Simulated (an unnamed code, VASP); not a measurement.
Cd3H2 in VASP and in the unnamed code

```
CELL_PARAMETERS angstrom
3.31790 0.00000 0.00000
-1.65895 2.87338 0.00000
0.00000 0.00000 8.77972
ATOMIC_POSITIONS crystal
Cd 0.00000 0.00000 0.00000
Cd 0.33333 0.66667 0.72294
Cd 0.66667 0.33333 0.27706
H 0.33333 0.66667 0.37435
H 0.66667 0.33333 0.62565
```

Alike in both runs: task relaxation of cell and atoms; functional PBE; k mesh 12 × 12 × 4; occupations gaussian, width 0.1 eV; no spin polarisation.

|  | VASP | unnamed code |
| --- | --- | --- |
| version | VASP 6.6.1 | unnamed code |
| potentials or method | VASP PAW PBE potentials, release 64 (Cd, H) | scalar-relativistic, plane waves, PAW |
| plane-wave cutoff (eV) | 600 | 420 |
| valence electrons in the cell | 38 | 62 |

|  | VASP | unnamed code | unnamed code less VASP |
| --- | --- | --- | --- |
| gap on the k mesh at the Fermi level, each at its own relaxed structure (eV) | none | none | - |
| relaxed volume (Å³/atom) | 17.17 | 17.29 | +0.119 |
| relaxed length of the cell vector where the two differ most in proportion (Å) | 9.288 | 9.385 | +0.0962 |

A gap of «none» marks a metal or a gap that the smearing closes. VASP's potentials hold 38 valence electrons a cell and the unnamed code's 62, so a difference there can come from the potentials and not from the codes.

Run times:

- unnamed code: 65 s of wall time on 1 thread of an Arm Neoverse V2, started by `dft run input.yaml --threads 1 --pin off --max-ram 2560MiB --backend cpu --events-out ev --progress --plain --runs-dir out`.

Each time is that of a single run on a shared host, so it is rough. The unnamed code's time covers its whole relaxation, of 7 steps. The unnamed code was a development build.
